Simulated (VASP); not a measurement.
# RbNa2Sr3As3 (a cell with a defect) in VASP: single point with PBE

Aim: the single point of RbNa2Sr3As3 (a cell with a defect) with PBE.

All numbers are computed with VASP 6.6.1; they aren't measurements. Logs are shortened: lines on timing, memory, paths and dates and some standing lists are left out, and cuts for length are marked.

**1. The cell of the first run**

The cell holds a defect, 9 atoms: a = 8.067 Å, b = 8.245 Å, c = 4.950 Å, α = 87.28°, β = 87.00°, γ = 61.61°.

**2. Single point, PBE**

Contents of INCAR:

```
SYSTEM = RbNa2Sr3As3
PREC = Accurate
ENCUT = 400
EDIFF = 1E-6
ISMEAR = -1
SIGMA = 0.1
LREAL = .False.
LASPH = .True.
NELM = 120
ALGO = Normal
ISIF = 2
LWAVE = .False.
LCHARG = .False.
GGA = PE
NBANDS = 44
GGA_COMPAT = .False.
```

Contents of KPOINTS:

```
Automatic mesh
0
Gamma
  3 3 4
  0.5 0.5 0.5
```

Contents of POSCAR:

```
RbNa2Sr3As3
1.0
    4.0885910000      6.9509290000      0.2163740000
   -4.2652930000      7.0529480000      0.1996970000
    0.0097670000      0.1406830000      4.9479550000
Sr As Na Rb
3 3 2 1
Direct
    0.5811310000      0.4172460000      0.4612940000
    0.4033210000      0.9999530000      0.5375400000
    0.0098810000      0.5800040000      0.3468990000
    0.9314090000      0.0656400000      0.4912430000
    0.3033260000      0.3223470000      0.9601710000
    0.7194640000      0.5916190000      0.0457480000
    0.2860770000      0.7638380000      0.0718870000
    0.9784170000      0.2007450000      0.8996130000
    0.7647660000      0.9666380000      0.0389990000
```

Potentials or basis: VASP PAW PBE potentials, release 64 (Sr_sv, As, Na_pv, Rb_sv).

The run is started by

```sh
$ cat potpaw_PBE.64/Sr_sv/POTCAR potpaw_PBE.64/As/POTCAR potpaw_PBE.64/Na_pv/POTCAR potpaw_PBE.64/Rb_sv/POTCAR > POTCAR
$ mpirun -np 1 vasp_std > vasp.out
```

OUTCAR:

```text
SYSTEM = RbNa2Sr3As3
   PREC = Accurate
   ENCUT = 400
   EDIFF = 1E-6
   ISMEAR = -1
   LREAL = .False.
   LASPH = .True.
   NELM = 120
   ISIF = 2
   GGA = PE

 ion  position               nearest neighbor table
   1  0.581  0.417  0.461-   6 2.92   4 2.94   7 3.32   5 3.55   8 3.62   6 3.73   5 3.77   8 3.91
                             9 3.94   3 4.20   3 4.27   9 4.29   2 4.31   2 4.34
   2  0.403  1.000  0.538-   5 3.23   8 3.46   7 3.52   7 3.56   4 3.60   9 3.64   5 3.66   9 3.83
                             6 3.97   6 3.98   1 4.31   1 4.34   3 4.39   3 4.53
   3  0.010  0.580  0.347-   6 2.80   5 2.99   9 3.20   7 3.44   5 3.83   4 3.84   1 4.20   1 4.27
                             2 4.39   9 4.49   2 4.53
   4  0.931  0.066  0.491-   8 2.48   1 2.94   9 3.00   9 3.21   2 3.60   3 3.84
   5  0.303  0.322  0.960-   3 2.99   2 3.23   9 3.50   1 3.55   2 3.66   1 3.77   3 3.83
   6  0.719  0.592  0.046-   3 2.80   1 2.92   9 3.28   1 3.73   2 3.97   2 3.98
   7  0.286  0.764  0.072-   1 3.32   3 3.44   2 3.52   2 3.56   9 3.72
   8  0.978  0.201  0.900-   4 2.48   9 3.18   2 3.46   1 3.62   1 3.91
   9  0.765  0.967  0.039-   4 3.00   8 3.18   3 3.20   4 3.21   6 3.28   5 3.50   2 3.64   7 3.72
                             2 3.83   1 3.94   1 4.29   3 4.49

  Warning from LATTYP: Got some problem with cell dimensions!
  Tried to take original basis but could not verify dimensions!
  LATTYP: Found a triclinic cell.
 ALAT       =     8.0671437347
 B/A-ratio  =     1.0356234912
 C/A-ratio  =     0.6135956397
 COS(alpha) =     0.0036212929
 COS(beta)  =     0.0522993043
 COS(gamma) =     0.4963132768

  Lattice vectors:

 A1 = (  -4.0885910000,  -6.9509290000,  -0.2163740000)
 A2 = (  -8.3538840000,   0.1020190000,  -0.0166770000)
 A3 = (  -0.0097670000,  -0.1406830000,  -4.9479550000)

Analysis of symmetry for initial positions (statically):
=====================================================================
 Subroutine PRICEL returns:
 Original cell was already a primitive cell.

 Routine SETGRP: Setting up the symmetry group for a
 triclinic supercell.

 Subroutine GETGRP returns: Found  1 space group operations
 (whereof  1 operations were pure point group operations)
 out of a pool of  2 trial point group operations.

The static configuration has the point symmetry C_1 .

Analysis of symmetry for dynamics (positions and initial velocities):
=====================================================================
 Subroutine PRICEL returns:
 Original cell was already a primitive cell.

 Routine SETGRP: Setting up the symmetry group for a
[... 121 lines left out ...]
   POTIM  = 0.5000    time-step for ionic-motion
   TEBEG  =    0.0;   TEEND  =   0.0 temperature during run
   PSTRESS=    0.0 pullay stress
   NELECT =      68.0000    total number of electrons
   NUPDOWN=      -1.0000    fix difference up-down
   EMIN   =  10.00;   EMAX   =-10.00  energy-range for DOS
   EFERMI =   0.00;   METHOD = LEGACY
   ISMEAR =    -1;   SIGMA  =   0.10  broadening in eV -4-tet -1-fermi 0-gaus
   EFERMI_NEDOS =   21; number of points for ismear=-14 and -15
   IALGO  =     38    algorithm
   IMIX   =      4    mixing-type and parameters
     AMIX     =   0.40;   BMIX     =  1.00
     AMIX_MAG =   1.60;   BMIX_MAG =  1.00
  volume/ion in A,a.u.               =      32.13       216.80
  Fermi-wavevector in a.u.,A,eV,Ry     =   1.010522  1.909610 13.893653  1.021155
  Thomas-Fermi vector in A             =   2.143516
   LORBIT       =      0    0 simple, 1 ext, 2 COOP (PROOUT), +10 PAW based schemes
   GGA     = PE    functional components
   LHFCALC =     F    Hartree Fock is set to
   AEXX    =    0.0000 exact exchange contribution
   IVDW    =     0    specifies the selected vdW correction
   LEPSILON=     F    determine dielectric tensor
   LRPA    =     F    only Hartree local field effects (RPA)
 non-spin polarized calculation
  energy-cutoff  :      400.00
  volume of cell :      289.13
 maximum number of plane-waves:      5270
 NGX is ok and might be reduce to    54
   NGX = 27   NGY = 27   NGZ = 17

 number of electron      68.0000007 magnetization

 Free energy of the ion-electron system (eV)
  ---------------------------------------------------
  ext. energy  EPLUGINS =         0.00000000
  ---------------------------------------------------
  free energy    TOTEN  =       -26.50324156 eV

  energy without entropy =      -26.49389739  energy(sigma->0) =      -26.49856948

 E-fermi :   2.1656     XC(G=0):  -8.2172

 val. band max:        1.7621497043   @ k =   0.1667   0.5000   0.1250
 cond. band min:       2.4688850513   @ k =  -0.1667  -0.1667   0.1250
 fundamental gap:      0.7067353470
 Fermi energy:         2.1656187372

 k-point     1 :       0.1667    0.1667    0.1250
  band No.  band energies     occupation
      1     -34.4205      2.00000
      2     -33.6527      2.00000
      3     -33.3820      2.00000
      4     -25.1942      2.00000
      5     -22.9338      2.00000
      6     -22.8776      2.00000
[... 835 lines left out ...]
     43       5.3809      0.00000
     44       5.6306      0.00000

------------------------ aborting loop because EDIFF is reached ----------------------------------------

  FORCE on cell =-STRESS in cart. coord.  units (eV):
  Direction    XX          YY          ZZ          XY          YZ          ZX
  --------------------------------------------------------------------------------------
  -------------------------------------------------------------------------------------
  Total        0.8249609      4.6184418      2.9563017      0.9549558     -0.1608003      1.4097260
  in kB        4.5713855     25.5923363     16.3818599      5.2917305     -0.8910485      7.8117650
  external PRESSURE =      15.5151939 kB  Pullay stress =       0.0000000 kB

 VOLUME and BASIS-vectors are now :
 -----------------------------------------------------------------------------
  energy-cutoff  :      400.00
  volume of cell :      289.13
      direct lattice vectors                 reciprocal lattice vectors
     4.088591000  6.950929000  0.216374000     0.120600896  0.072999288 -0.002313616
    -4.265293000  7.052948000  0.199697000    -0.118846917  0.069961307 -0.001754581
     0.009767000  0.140683000  4.947955000    -0.000477273 -0.006015861  0.202275686

 POSITION                                       TOTAL-FORCE (eV/Angst)
 -----------------------------------------------------------------------------------
      0.60084      7.04711      2.49153        -0.000255     -0.511968      0.788792
     -2.61083      9.93169      2.94668        -0.479747      0.209094     -0.170529
     -2.43010      4.20822      1.83440         0.850800     -0.090786      1.547645
      3.53297      7.00622      2.64529         1.967523      0.005206     -0.965350
     -0.12535      4.51697      4.88089         0.418683      0.249152     -0.216170
      0.41861      9.18004      0.50018        -1.587307     -0.648239     -1.228385
     -2.08764      7.38592      0.57013        -0.059722     -0.059536     -0.375661
      3.15290      8.34331      4.70304        -0.484645      1.287688      1.612485
     -0.99580     12.13897      0.55148        -0.625330     -0.440611     -0.992826
 -----------------------------------------------------------------------------------
    total drift:                                0.001166     -0.000757     -0.001535

  FREE ENERGIE OF THE ION-ELECTRON SYSTEM (eV)
  ---------------------------------------------------
  free  energy   TOTEN  =       -26.5032415629 eV

  energy  without entropy=      -26.4938973887  energy(sigma->0) =      -26.49856948
```

It took 3.3 min on 1 thread of Intel Xeon 8481C, shared host; peak memory 0.38 GiB.

What came out:

```
Free energy            : -26.5032 eV
Pressure               : 1.6 GPa
Largest force          : 2.192 eV/Å
Band gap on the k mesh : 0.71 eV
```

Forces on the atoms (eV/Å):
```
Sr   0.000 -0.512  0.789
Sr  -0.480  0.209 -0.171
Sr   0.851 -0.091  1.548
As   1.968  0.005 -0.965
As   0.419  0.249 -0.216
As  -1.587 -0.648 -1.228
Na  -0.060 -0.060 -0.376
Na  -0.485  1.288  1.612
Rb  -0.625 -0.441 -0.993
```

Stress tensor (GPa, compression positive):
```
 0.46  0.53  0.78
 0.53  2.56 -0.09
 0.78 -0.09  1.64
```

Caveat: semilocal functionals underestimate gaps, and a narrow one can read as zero.
